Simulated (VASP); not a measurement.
Input of a VASP 6.6.1 run:

The input INCAR:

```
SYSTEM = Pd2PtS6
PREC = Accurate
ENCUT = 520
EDIFF = 1E-6
ISMEAR = 0
SIGMA = 0.02
LREAL = .False.
LASPH = .True.
NELM = 80
ALGO = Normal
ISIF = 2
LWAVE = .False.
LCHARG = .False.
GGA = PE
NBANDS = 43
```

File KPOINTS:

```
regular mesh
0
Gamma
  6 6 6
  0 0 0
```

The input POSCAR:

```
Pd2PtS6
1.0
    6.1705039395      0.0000000289      0.0000000000
   -3.0852519948      5.3438131513      0.0000000000
    0.0000000000      0.0000000000      6.2730940000
Pd Pt S
2 1 6
Direct
    0.6666666667      0.3333333333      0.0000000000
    0.3333333333      0.6666666667      0.0000000000
    0.0000000000      0.0000000000      0.0000000000
    0.6668830000      0.6668830000      0.1969960000
    0.3331170000      0.0000000000      0.1969960000
    0.0000000000      0.3331170000      0.1969960000
    0.0000000000      0.6668830000      0.8030040000
    0.6668830000      0.0000000000      0.8030040000
    0.3331170000      0.3331170000      0.8030040000
```

Potentials or basis: VASP PAW PBE potentials, release 64 (Pd, Pt, S).

Command:

```sh
$ cat potpaw_PBE.64/Pd/POTCAR potpaw_PBE.64/Pt/POTCAR potpaw_PBE.64/S/POTCAR > POTCAR
$ mpirun -np 1 vasp_std > vasp.out
```

**Question.** What does it give for the largest force?

**Answer.** 0.035 eV/Å.

**Question.** What does it give for the band gap on the k mesh?

**Answer.** 1.00 eV (least direct gap 1.16 eV).

**Question.** Estimate the pressure.

**Answer.** -0.3 GPa.

Stress tensor (GPa, compression positive):
```
-0.31  0.00  0.00
 0.00 -0.31  0.00
 0.00  0.00 -0.19
```

Caveat: spin-orbit coupling is left out, which moves the levels of the heavy elements; this functional lacks dispersion, which binds layers or chains, so the pressure and a relaxed spacing across them are unreliable. A k mesh can miss the band edges.

Cost: the PBE single point behind this (9 atoms in its input) took 5.4 min on one MPI rank of Intel Xeon Platinum 8375C (Ice Lake). The host was shared, so the time is rough.
